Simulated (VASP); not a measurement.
Runs of VASP 6.6.1 on HfSi (zincblende type). The structure is that of space group F-43m (No. 216), or close to it. The cells are those of the table. 

```csv
task,cell,cutoff (eV),gap on the mesh (eV),pressure (GPa)
electric field gradients,"a = 4.226 Å, angles 60.0°, 2 atoms",400,0.02,2.7
single point,"a = 4.226 Å, angles 60.0°, 2 atoms",500,0.02,2.7
electric field gradients,"a = 4.284 Å, angles 60.0°, 2 atoms",400,0.10,(a)
single point,"a = 4.340 Å, angles 60.0°, 2 atoms",500,0.18,-2.5
single point,"a = 4.255 Å, angles 60.0°, 2 atoms",500,0.06,(b)
```

Alike in all rows: level PBE; potentials or basis VASP PAW PBE potentials, release 64 (Hf_pv, Si); no spin polarisation; k mesh 12 × 12 × 12; smearing fermi-dirac 0.05 eV.

Fill in the values left out.

(a) -0.2; (b) 1.2.

Caveats: spin-orbit coupling is left out, which moves the levels of the heavy elements.

A k mesh can miss the band edges, and the runs leave out spin-orbit coupling on Hf.

Run times: 5 timed runs behind this (inputs of 2 atoms) took 19 to 46 s of wall time each (median 26 s), on one MPI rank of Intel Xeon (Emerald Rapids) or Intel Xeon 8481C. Launch command: `mpirun -np 1 vasp_std > vasp.out`. The hosts were shared with other jobs, which can slow a run.
